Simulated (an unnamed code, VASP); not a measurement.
Given: the input of a run of the unnamed code on MoSe.

input

```
crystal:
  lattice:
    - [0.0, 2.89287951, 2.89287951]
    - [2.89287951, 0.0, 2.89287951]
    - [2.89287951, 2.89287951, 0.0]
  atoms:
    - { symbol: Mo, position: [0.0, 0.0, 0.0] }
    - { symbol: Se, position: [0.5, 0.5, 0.5] }
hamiltonian:
  xc: { exchange: pbe, correlation: pbe, exx: { coeff: 0.1, omega: 0.2 } }
  pseudopotentials: { kind: paw }
kpoints:
  mp_grid: { grid: [4, 4, 4] }
scf:
  occupations: { method: fermi_dirac, width: 0.05 }
output:
  forces: true
  stress: true
  eigenvalues: true
```

Q: Translate it to VASP 6.6.1. Potentials there: VASP PAW PBE potentials, release 64 (Mo_sv, Se).

A: As run (the cutoff follows the program's own potentials):

POSCAR

```
MoSe
1.0
    0.0000000000      2.8928795100      2.8928795100
    2.8928795100      0.0000000000      2.8928795100
    2.8928795100      2.8928795100      0.0000000000
Mo Se
1 1
Direct
    0.0000000000      0.0000000000      0.0000000000
    0.5000000000      0.5000000000      0.5000000000
```

Contents of INCAR.step1:

```
ALGO = Normal
EDIFF = 1E-5
ENCUT = 520
GGA = PE
ISIF = 2
ISMEAR = -1
LASPH = True
LCHARG = False
LREAL = False
LWAVE = True
NBANDS = 17
NELM = 80
PREC = Accurate
SIGMA = 0.05
```

Contents of INCAR.step2:

```
AEXX = 0.1
ALGO = Normal
EDIFF = 1E-6
ENCUT = 520
GGA = PE
HFSCREEN = 0.2
ISIF = 2
ISMEAR = -1
ISTART = 1
LASPH = True
LCHARG = False
LHFCALC = True
LREAL = False
LWAVE = False
NBANDS = 17
NELM = 80
PREC = Accurate
PRECFOCK = Normal
SIGMA = 0.05
```

KPOINTS

```
k-points
0
Gamma
  4 4 4
```

Potentials or basis: VASP PAW PBE potentials, release 64 (Mo_sv, Se).

Run with:

```bash
$ cat potpaw_PBE.64/Mo_sv/POTCAR potpaw_PBE.64/Se/POTCAR > POTCAR
$ cp INCAR.step1 INCAR
$ mpirun -np 1 vasp_std > vasp.out
$ cp INCAR.step2 INCAR
$ mpirun -np 1 vasp_std > vasp.out
```

Both were run:

|  | VASP | unnamed code | unnamed code less VASP |
| --- | --- | --- | --- |
| gap on the k mesh at the Fermi level (eV) | none | none | - |
| pressure (GPa) | -22.2 | -22.2 | -0.02 |

VASP's potentials were made for PBE, not for PBE-based screened hybrid. A gap of «none» marks a metal or a gap that the smearing closes. With one functional, cell and mesh, what is left measures potentials, basis and numerics. VASP's potentials hold 20 valence electrons a cell and the unnamed code's 30, so a difference there can come from the potentials and not from the codes.

The k mesh is coarse, so the values compare programs but aren't converged.

Time and hardware:

|  | unnamed code | VASP |
| --- | --- | --- |
| wall time | 11 s | not given |
| run on | 2 threads | 1 core |
| processor | AMD EPYC 7R13 (Zen 3) | Intel Xeon 6975P-C (Granite Rapids) |
| GPUs | 1 NVIDIA H100 GPU | none |
| launch command | not recorded | `mpirun -np 1 vasp_std > vasp.out` |

Each run was timed once on a host shared with other jobs, which can slow it. A run may also have computed things that aren't shown. The unnamed code was a development build. These times show the scale of the cost.
